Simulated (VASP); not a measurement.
A run of VASP 6.6.1 is set up as follows.

INCAR

```
SYSTEM = AgCl
  ALGO = Normal
  EDIFF = 1E-6
  ENCUT = 500
  GGA = PE
  GGA_COMPAT = .False.
  ISIF = 2
  ISMEAR = 0
  LASPH = .True.
  LCHARG = .True.
  LELF = .True.
  LREAL = .False.
  LVHAR = .True.
  LWAVE = .False.
  NBANDS = 16
  NELM = 120
  PREC = Accurate
  SIGMA = 0.05
```

File KPOINTS:

```
k-points
0
Gamma
  8 8 8
  0 0 0
```

POSCAR

```
AgCl
1.0
    0.0000000000      2.7731500000      2.7731500000
    2.7731500000      0.0000000000      2.7731500000
    2.7731500000      2.7731500000      0.0000000000
Ag Cl
1 1
Direct
    0.5000000000      0.5000000000      0.5000000000
    0.0811351712     -0.0811351712     -0.0811351712
```

Potentials or basis: VASP PAW PBE potentials, release 64 (Ag, Cl).

Launch:

```sh
$ cat potpaw_PBE.64/Ag/POTCAR potpaw_PBE.64/Cl/POTCAR > POTCAR
$ mpirun -np 1 vasp_std > vasp.out
```

(1) Predict the largest force.

(2) What does it give for the pressure?

(3) Predict the band gap on the k mesh.

Answers

(1) 1.409 eV/Å.

(2) 5.7 GPa.

(3) 1.15 eV (least direct gap 1.80 eV).

Caveat: the cell differs from its parent crystal (atom 2 (Cl) moved by (-0.450, +0.000) A along x and y); the stress differs along the axes, from 2 to 14 GPa; forces of over 1 eV/Å act on the atoms, so gaps and moduli don't describe the material at rest.

The PBE single point behind this (2 atoms in its input) took 28 s of wall time on one MPI rank of Intel Xeon Platinum 8488C (Sapphire Rapids). The host was shared, so the time is rough.
